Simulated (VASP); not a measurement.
Set up this calculation in VASP 6.6.1, as the native input.

```
Task                   : single point
Functional             : PBE
Potentials or basis    : VASP PAW PBE potentials, release 64 (Ti_sv, Ge_d)
Cutoff                 : 520 eV
k mesh                 : 6 × 6 × 4
Occupations            : gaussian, width 0.1 eV
Spin                   : no spin polarisation
Dipole correction      : no
Further INCAR settings : ALGO = Normal; EDIFF = 1e-06; NBANDS = 40
```

The structure of Ti3Ge2 lies in POSCAR:

```
Ti3Ge2
1.0
    4.4550667726     -0.0000000030      0.0000000000
   -2.2275333837      3.8582010021      0.0000000000
    0.0000000000      0.0000000000      5.2602027408
Ti Ge
3 2
Direct
    0.0000000000      0.0000000000      0.0000000000
    0.3333333333      0.6666666667      0.2683401938
    0.6666666667      0.3333333333      0.7316598062
    0.3333333333      0.6666666667      0.7643314317
    0.6666666667      0.3333333333      0.2356685683
```

The cell was generated, and may not be a known phase.

One way to write it, as run:

INCAR

```
SYSTEM = Ti3Ge2
ALGO = Normal
EDIFF = 1E-6
ENCUT = 520
GGA = PE
ISIF = 2
ISMEAR = 0
LASPH = .TRUE.
LCHARG = .FALSE.
LREAL = .FALSE.
LWAVE = .FALSE.
NBANDS = 40
NELM = 100
PREC = Accurate
SIGMA = 0.1
```

KPOINTS

```
k-points
0
G
  6 6 4
  0 0 0
```

Potentials or basis: VASP PAW PBE potentials, release 64 (Ti_sv, Ge_d).

Launch:

```sh
$ cat potpaw_PBE.64/Ti_sv/POTCAR potpaw_PBE.64/Ge_d/POTCAR > POTCAR
$ mpirun -np 1 vasp_std > vasp.out
```

Results of the run:

```
Pressure               : -0.2 GPa
Largest force          : 0.007 eV/Å
Band gap on the k mesh : zero (bands 32 and 33 overlap by 0.65 eV)
```

It took 61 s on 1 thread of AMD EPYC 9R45 96-Core Processor (Zen 5) (shared host), peak memory 0.22 GiB.
